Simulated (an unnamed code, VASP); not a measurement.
# One calculation of Sb, two programs

```
Sb
1.0
     5.20636    0.00000    0.00000
     0.00000    4.24008    0.00000
     0.00000    0.00000   29.02170
Sb
4
Cartesian
  0.3221 0.0000 10.8848
  2.2811 2.1200 10.8848
  2.9252 2.1200 8.1152
  4.8843 0.0000 8.1152
```

Change from the starting cell: uniaxial_x strain +1.5%.

Alike in both runs: task single point; functional PBE; k mesh 6 × 6 × 1; occupations fermi-dirac, width 0.02 eV; no spin polarisation.

|  | VASP | unnamed code |
| --- | --- | --- |
| version | VASP 6.6.1 | unnamed code |
| potentials or method | VASP PAW PBE potentials, release 64 (Sb) | plane waves, PAW |
| plane-wave cutoff (eV) | 520 | 420 |
| valence electrons in the cell | 20 | 60 |

VASP gave:

| Item | Value |
| --- | --- |
| rms of the force components (eV/Å) | 0.173 |

**Question.** Which values does the unnamed code return?

**Answer.** rms of the force components (eV/Å): 0.143.

Atom by atom the forces differ by 0.030 eV/Å (rms over components). The functional is the same, so the differences come from potentials, cutoffs and numerics. VASP's potentials hold 20 valence electrons a cell and the unnamed code's 60, so a difference there can come from the potentials and not from the codes.

Neither program's run includes spin-orbit coupling.

Cost of the runs:

- unnamed code: 13 s of wall time on 4 threads of an Arm Neoverse V1, started by `dft run input.yaml --threads 4 --pin off --max-ram 5529MiB --backend cpu --events-out ev --progress --plain --runs-dir out`.

Each time is that of a single run on a host shared with other jobs, which can slow it. A time includes anything else that the run computed. The unnamed code was a development build.
